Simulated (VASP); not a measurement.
Here is a VASP 6.6.1 calculation.

INCAR

```
ALGO = Normal
EDIFF = 1E-7
ENCUT = 520
GGA = PE
ISIF = 2
ISMEAR = 0
LASPH = True
LCHARG = False
LREAL = False
LWAVE = False
NBANDS = 36
NELM = 100
PREC = Accurate
SIGMA = 0.05
```

KPOINTS

```
k-points
0
Gamma
  4 4 4
```

The input POSCAR:

```
MgO
1.0
    5.6335409551      0.0000000000      0.0000000000
    0.0000000000      5.6335409551      0.0000000000
    0.0000000000      0.0000000000      5.6335409551
Mg O
6 6
Direct
    0.2500000000     -0.0022638536      0.5000000000
    0.0000000000      0.5030613939      0.2500000000
    0.5000000000      0.7399885347      0.0000000000
    0.7500000000     -0.0022638536      0.5000000000
    0.0000000000      0.5030613939      0.7500000000
    0.5000000000      0.2399885347      0.0000000000
    0.2500000000      0.5108504176      0.0000000000
    0.5000000000      0.0066765060      0.2500000000
    0.0000000000      0.7464704792      0.5000000000
    0.7500000000      0.5108504176      0.0000000000
    0.5000000000      0.0066765060      0.7500000000
    0.0000000000      0.2464704792      0.5000000000
```

Potentials or basis: VASP PAW PBE potentials, release 64 (Mg, O).

Run with:

```sh
$ cat potpaw_PBE.64/Mg/POTCAR potpaw_PBE.64/O/POTCAR > POTCAR
$ mpirun -np 1 vasp_std > vasp.out
```

Question: Predict the pressure.

Answer: 0.1 GPa.

Question: What does it give for the band gap on the k mesh?

Answer: 2.89 eV.

Question: Estimate the largest force.

Answer: 1.307 eV/Å.

Forces in eV/Å, atoms in the order of the input:
```
Mg   0.007  0.122  0.000
Mg   0.000 -0.220 -0.026
Mg   0.000  1.307  0.000
Mg  -0.007  0.122  0.000
Mg   0.000 -0.220  0.026
Mg   0.000  1.185  0.000
O   -0.199 -0.807  0.000
O    0.000 -0.628  0.129
O    0.000  0.300  0.000
O    0.199 -0.807  0.000
O    0.000 -0.628 -0.129
O    0.000  0.274  0.000
```

Caveat: the cell differs from its parent crystal (atoms displaced along several vibrational modes); forces of over 1 eV/Å act on the atoms, so gaps and moduli don't describe the material at rest.

Time and hardware: the PBE single point behind this (12 atoms in its input) needed 95 s on one MPI rank of Intel Xeon 6975P-C (Granite Rapids). The host was shared with other jobs.
